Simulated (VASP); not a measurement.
# K27SBr26 (a cell with a defect) in VASP: electric field gradients with PBE

Aim: the electric field gradients of K27SBr26 (a cell with a defect) with PBE.

Everything below comes from runs of VASP 6.6.1. Logs are shortened: lines on timing, memory, paths and dates and some standing lists are left out, and cuts for length are marked.

## 1. The cell of the first run

The cell holds a defect, 54 atoms: a = 14.001 Å, b = 14.001 Å, c = 14.001 Å, α = 60.00°, β = 60.00°, γ = 60.00°.

## 2. Electric field gradients, PBE

The input, INCAR:

```
SYSTEM = K27SBr26
ALGO = Normal ; EDIFF = 1E-8
ENCUT = 400 ; GGA = PE
GGA_COMPAT = .False. ; ISIF = 2
ISMEAR = -1 ; ISYM = -1
KPAR = 1 ; LASPH = .True.
LCHARG = .False. ; LEFG = .True.
LREAL = Auto ; LWAVE = .False.
NBANDS = 248 ; NELECT = 432.0
NELM = 120 ; PREC = Accurate
SIGMA = 0.01
```

The input, KPOINTS:

```
explicit points
4
Reciprocal
  0.25000000   0.25000000   0.25000000 2
  0.25000000   0.25000000   0.75000000 2
  0.25000000   0.75000000   0.25000000 2
  0.25000000   0.75000000   0.75000000 2
```

The input, POSCAR:

```
K27SBr26
1.0
    0.0000000000      9.9000000000      9.9000000000
    9.9000000000      0.0000000000      9.9000000000
    9.9000000000      9.9000000000      0.0000000000
K S Br
27 1 26
Direct
    0.0000000000      0.0000000000      0.0000000000
    0.0000000000      0.0000000000      0.3333333333
    0.0000000000      0.0000000000      0.6666666667
    0.0000000000      0.3333333333      0.0000000000
    0.0000000000      0.3333333333      0.3333333333
    0.0000000000      0.3333333333      0.6666666667
    0.0000000000      0.6666666667      0.0000000000
    0.0000000000      0.6666666667      0.3333333333
    0.0000000000      0.6666666667      0.6666666667
    0.3333333333      0.0000000000      0.0000000000
    0.3333333333      0.0000000000      0.3333333333
    0.3333333333      0.0000000000      0.6666666667
    0.3333333333      0.3333333333      0.0000000000
    0.3333333333      0.3333333333      0.3333333333
    0.3333333333      0.3333333333      0.6666666667
    0.3333333333      0.6666666667      0.0000000000
    0.3333333333      0.6666666667      0.3333333333
    0.3333333333      0.6666666667      0.6666666667
    0.6666666667      0.0000000000      0.0000000000
    0.6666666667      0.0000000000      0.3333333333
    0.6666666667      0.0000000000      0.6666666667
    0.6666666667      0.3333333333      0.0000000000
    0.6666666667      0.3333333333      0.3333333333
    0.6666666667      0.3333333333      0.6666666667
    0.6666666667      0.6666666667      0.0000000000
    0.6666666667      0.6666666667      0.3333333333
    0.6666666667      0.6666666667      0.6666666667
    0.1666666667      0.1666666667      0.1666666667
    0.1666666667      0.1666666667      0.5000000000
    0.1666666667      0.1666666667      0.8333333333
    0.1666666667      0.5000000000      0.1666666667
    0.1666666667      0.5000000000      0.5000000000
    0.1666666667      0.5000000000      0.8333333333
    0.1666666667      0.8333333333      0.1666666667
    0.1666666667      0.8333333333      0.5000000000
    0.1666666667      0.8333333333      0.8333333333
    0.5000000000      0.1666666667      0.1666666667
    0.5000000000      0.1666666667      0.5000000000
    0.5000000000      0.1666666667      0.8333333333
    0.5000000000      0.5000000000      0.1666666667
    0.5000000000      0.5000000000      0.5000000000
    0.5000000000      0.5000000000      0.8333333333
    0.5000000000      0.8333333333      0.1666666667
    0.5000000000      0.8333333333      0.5000000000
    0.5000000000      0.8333333333      0.8333333333
    0.8333333333      0.1666666667      0.1666666667
    0.8333333333      0.1666666667      0.5000000000
    0.8333333333      0.1666666667      0.8333333333
    0.8333333333      0.5000000000      0.1666666667
    0.8333333333      0.5000000000      0.5000000000
    0.8333333333      0.5000000000      0.8333333333
    0.8333333333      0.8333333333      0.1666666667
    0.8333333333      0.8333333333      0.5000000000
    0.8333333333      0.8333333333      0.8333333333
```

Potentials or basis: VASP PAW PBE potentials, release 64 (K_sv, S, Br).

Run with:

```sh
cat potpaw_PBE.64/K_sv/POTCAR potpaw_PBE.64/S/POTCAR potpaw_PBE.64/Br/POTCAR > POTCAR
mpirun -np 8 vasp_std > vasp.out
```

OUTCAR:

```text
SYSTEM = K27SBr26
   EDIFF = 1E-8
   ENCUT = 400
   GGA = PE
   ISIF = 2
   ISMEAR = -1
   ISYM = -1
   LASPH = .True.
   LREAL = Auto
   NELECT = 432.0
   NELM = 120
   PREC = Accurate

 ion  position               nearest neighbor table
   1  0.000  0.000  0.000-  30 3.30  34 3.30  36 3.30  46 3.30  48 3.30  52 3.30
   2  0.000  0.000  0.333-  34 3.30  46 3.30  35 3.30  28 3.30  47 3.30  53 3.30
   3  0.000  0.000  0.667-  36 3.30  48 3.30  29 3.30  47 3.30  35 3.30  54 3.30
   4  0.000  0.333  0.000-  30 3.30  46 3.30  33 3.30  28 3.30  49 3.30  51 3.30
   5  0.000  0.333  0.333-  28 3.30  47 3.30  49 3.30  29 3.30  31 3.30  50 3.30
   6  0.000  0.333  0.667-  29 3.30  30 3.30  48 3.30  51 3.30  50 3.30  32 3.30
[... 46 lines left out ...]
  53  0.833  0.833  0.500-  27 3.30  20 3.30   8 3.30   2 3.30  21 3.30   9 3.30
  54  0.833  0.833  0.833-   9 3.30  21 3.30  25 3.30  19 3.30   7 3.30   3 3.30

IMPORTANT INFORMATION: All symmetrisations will be switched off!
NOSYMM: (Re-)initialisation of all symmetry stuff for point group C_1.

----------------------------------------------------------------------------------------

                                     Primitive cell

  volume of cell :    1940.5980

  direct lattice vectors                    reciprocal lattice vectors
     0.000000000  9.900000000  9.900000000    -0.050505051  0.050505051  0.050505051
     9.900000000  0.000000000  9.900000000     0.050505051 -0.050505051  0.050505051
     9.900000000  9.900000000  0.000000000     0.050505051  0.050505051 -0.050505051

  length of vectors
    14.000714267 14.000714267 14.000714267     0.087477314  0.087477314  0.087477314

  position of ions in fractional coordinates (direct lattice)
     0.000000000  0.000000000  0.000000000
     0.000000000  0.000000000  0.333333333
     0.000000000  0.000000000  0.666666667
     0.000000000  0.333333333  0.000000000
     0.000000000  0.333333333  0.333333333
     0.000000000  0.333333333  0.666666667
[... 46 lines left out ...]
     0.833333333  0.833333333  0.500000000
     0.833333333  0.833333333  0.833333333

  ion indices of the primitive-cell ions
   primitive index   ion index
                 1           1
                 2           2
                 3           3
[... 1064 lines left out ...]
------------------------ aborting loop because EDIFF is reached ----------------------------------------

  FORCE on cell =-STRESS in cart. coord.  units (eV):
  Direction    XX          YY          ZZ          XY          YZ          ZX
  --------------------------------------------------------------------------------------
  -------------------------------------------------------------------------------------
  Total       11.7424654     11.7424654     11.7424659     -0.0010239     -0.0010240     -0.0010241
  in kB        9.6946982      9.6946982      9.6946986     -0.0008453     -0.0008454     -0.0008455
  external PRESSURE =       9.6946983 kB  Pullay stress =       0.0000000 kB

 VOLUME and BASIS-vectors are now :
 -----------------------------------------------------------------------------
  energy-cutoff  :      400.00
  volume of cell :     1940.60
      direct lattice vectors                 reciprocal lattice vectors
     0.000000000  9.900000000  9.900000000    -0.050505051  0.050505051  0.050505051
     9.900000000  0.000000000  9.900000000     0.050505051 -0.050505051  0.050505051
     9.900000000  9.900000000  0.000000000     0.050505051  0.050505051 -0.050505051

 POSITION                                       TOTAL-FORCE (eV/Angst)
 -----------------------------------------------------------------------------------
      0.00000      0.00000      0.00000         0.060434      0.060434      0.060434
      3.30000      3.30000      0.00000         0.000011      0.000011      0.590976
      6.60000      6.60000      0.00000        -0.060429     -0.060429      0.060439
      3.30000      0.00000      3.30000         0.000011      0.590976      0.000011
      6.60000      3.30000      3.30000        -0.590976     -0.000011     -0.000011
      9.90000      6.60000      3.30000        -0.040104      0.040104      0.000000
[... 46 lines left out ...]
     13.20000     13.20000     16.50000        -0.000003     -0.000003     -0.084899
     16.50000     16.50000     16.50000        -0.002070     -0.002070     -0.002070
 -----------------------------------------------------------------------------------
    total drift:                               -0.000000      0.000000      0.000000

  FREE ENERGIE OF THE ION-ELECTRON SYSTEM (eV)
  ---------------------------------------------------
  free  energy   TOTEN  =      -166.9757693259 eV

  energy  without entropy=     -166.9757693259  energy(sigma->0) =     -166.97576933

 Electric field gradients (V/A^2)
---------------------------------------------------------------------
 ion       V_xx      V_yy      V_zz      V_xy      V_xz      V_yz
---------------------------------------------------------------------
   1       0.000    -0.000    -0.000    -0.199    -0.199    -0.199
   2       6.347     6.347   -12.693    -0.000     0.001     0.001
   3       0.000     0.000    -0.000    -0.199     0.199     0.199
   4       6.347   -12.693     6.347     0.001    -0.000     0.001
   5     -12.693     6.347     6.347     0.001     0.001    -0.000
   6      -0.747    -0.747     1.494     0.158     0.000     0.000
[... 46 lines left out ...]
  53       3.379     3.379    -6.757     0.004     0.007     0.007
  54      -0.000     0.000    -0.000     2.154     2.154     2.154
---------------------------------------------------------------------

 Electric field gradients after diagonalization (V/A^2)
 (convention: |V_zz| > |V_xx| > |V_yy|)
----------------------------------------------------------------------
 ion       V_xx      V_yy      V_zz     asymmetry (V_yy - V_xx)/ V_zz
----------------------------------------------------------------------
   1       0.199     0.199    -0.398       0.000
   2       6.347     6.346   -12.693       0.000
   3       0.199     0.199    -0.398       0.000
   4       6.347     6.346   -12.693       0.000
   5       6.347     6.346   -12.693       0.000
   6      -0.905    -0.589     1.494       0.212
[... 46 lines left out ...]
  53       3.383     3.374    -6.757       0.001
  54      -2.154    -2.154     4.308       0.000
----------------------------------------------------------------------

           NMR quadrupolar parameters

 Cq : quadrupolar parameter    Cq=e*Q*V_zz/h
 eta: asymmetry parameters     (V_yy - V_xx)/ V_zz
 Q  : nuclear electric quadrupole moment in mb (millibarn)
----------------------------------------------------------------------
 ion       Cq(MHz)       eta       Q (mb)
----------------------------------------------------------------------
   1      -0.001       0.000       1.000
   2      -0.031       0.000       1.000
   3      -0.001       0.000       1.000
   4      -0.031       0.000       1.000
   5      -0.031       0.000       1.000
   6       0.004       0.212       1.000
[... 46 lines left out ...]
  53      -0.016       0.001       1.000
  54       0.010       0.000       1.000
----------------------------------------------------------------------
```

It took 18 min on 8 MPI ranks of Intel Xeon Platinum 8375C at 2.90GHz (Ice Lake), shared host; peak memory 0.51 GiB.

What came out:

```yaml
Free_energy: -166.9758 eV
Largest_force: 0.591 eV/Å
Largest_electric_field_gradient_by_atom: K -0.4, -12.7, +1.5, -0.0 (each value once); S +0.1; Br -19.3, +4.3, -6.8 (each value once) V/Å²
```

Forces on the atoms (eV/Å):
```
K    0.060  0.060  0.060
K    0.000  0.000  0.591
K   -0.060 -0.060  0.060
K    0.000  0.591  0.000
K   -0.591  0.000  0.000
K   -0.040  0.040  0.000
K   -0.060  0.060 -0.060
K   -0.040  0.000  0.040
K    0.000  0.040  0.040
K    0.591  0.000  0.000
K    0.000 -0.591  0.000
K    0.040 -0.040  0.000
K    0.000  0.000 -0.591
K   -0.060 -0.060 -0.060
K    0.060  0.060 -0.060
K    0.040  0.000 -0.040
K    0.060 -0.060  0.060
K    0.000 -0.040 -0.040
K    0.060 -0.060 -0.060
K    0.000 -0.040  0.040
K    0.040  0.000  0.040
K    0.000  0.040 -0.040
K   -0.060  0.060  0.060
K   -0.040  0.000 -0.040
K    0.040  0.040  0.000
K   -0.040 -0.040  0.000
K    0.000  0.000  0.000
S    0.000  0.000  0.000
Br   0.145  0.145  0.000
Br  -0.145 -0.145  0.000
Br   0.145  0.000  0.145
Br   0.002 -0.002 -0.002
Br   0.000 -0.145  0.145
Br  -0.145  0.000 -0.145
Br   0.000  0.145 -0.145
Br  -0.002  0.002  0.002
Br   0.000  0.145  0.145
Br  -0.002  0.002 -0.002
Br  -0.145  0.000  0.145
Br  -0.002 -0.002  0.002
Br   0.002  0.002  0.002
Br   0.000  0.000  0.085
Br  -0.145  0.145  0.000
Br   0.000  0.085  0.000
Br  -0.085  0.000  0.000
Br   0.000 -0.145 -0.145
Br   0.145  0.000 -0.145
Br   0.002 -0.002  0.002
Br   0.145 -0.145  0.000
Br   0.085  0.000  0.000
Br   0.000 -0.085  0.000
Br   0.002  0.002 -0.002
Br   0.000  0.000 -0.085
Br  -0.002 -0.002 -0.002
```

Levels at points of the mesh, in eV from the Fermi level:
| k point | band 213 | band 214 | band 215 | band 216 | band 217 | band 218 | band 219 | band 220 |
| --- | --- | --- | --- | --- | --- | --- | --- | --- |
| (0.25, 0.25, 0.25) | -3.46 | -0.30 | -0.29 | -0.29 | 1.20 | 2.25 | 2.63 | 2.65 |

Electric field gradients, principal values (V/Å²):
```tsv
atom	least	middle	greatest (by size)
1 K	0.199	0.199	-0.398
2 K	6.346	6.347	-12.693
3 K	0.199	0.199	-0.398
4 K	6.346	6.347	-12.693
5 K	6.346	6.347	-12.693
6 K	-0.589	-0.905	1.494
7 K	0.199	0.199	-0.398
8 K	-0.589	-0.905	1.494
9 K	-0.590	-0.904	1.494
10 K	6.346	6.347	-12.693
11 K	6.346	6.347	-12.693
12 K	-0.589	-0.905	1.494
13 K	6.346	6.347	-12.693
14 K	0.199	0.199	-0.398
15 K	0.199	0.199	-0.398
16 K	-0.589	-0.905	1.494
17 K	0.199	0.199	-0.398
18 K	-0.590	-0.904	1.494
19 K	0.199	0.199	-0.398
20 K	-0.589	-0.905	1.494
21 K	-0.590	-0.904	1.494
22 K	-0.589	-0.905	1.494
23 K	0.199	0.199	-0.398
24 K	-0.590	-0.904	1.494
25 K	-0.590	-0.904	1.494
26 K	-0.590	-0.904	1.494
27 K	-0.001	-0.001	0.001
28 S	-0.040	-0.040	0.080
29 Br	8.566	10.741	-19.307
30 Br	8.566	10.741	-19.307
31 Br	8.566	10.741	-19.307
32 Br	-2.143	-2.155	4.299
33 Br	8.584	10.750	-19.334
34 Br	8.566	10.741	-19.307
35 Br	8.584	10.750	-19.334
36 Br	-2.143	-2.155	4.299
37 Br	8.566	10.741	-19.307
38 Br	-2.143	-2.155	4.299
39 Br	8.584	10.750	-19.334
40 Br	-2.143	-2.155	4.299
41 Br	-2.154	-2.154	4.308
42 Br	3.374	3.383	-6.757
43 Br	8.584	10.750	-19.334
44 Br	3.374	3.383	-6.757
45 Br	3.374	3.383	-6.757
46 Br	8.566	10.741	-19.307
47 Br	8.584	10.750	-19.334
48 Br	-2.143	-2.155	4.299
49 Br	8.584	10.750	-19.334
50 Br	3.374	3.383	-6.757
51 Br	3.374	3.383	-6.757
52 Br	-2.143	-2.155	4.299
53 Br	3.374	3.383	-6.757
54 Br	-2.154	-2.154	4.308
```

Caveat: the cell carries a net charge on a neutralising background, which shifts energy and pressure; the cell is charged against a uniform background, so pressure and absolute levels hang on convention; without QUAD_EFG the Cq values of the log hold for a quadrupole moment of 1 mb, not for the nuclei.
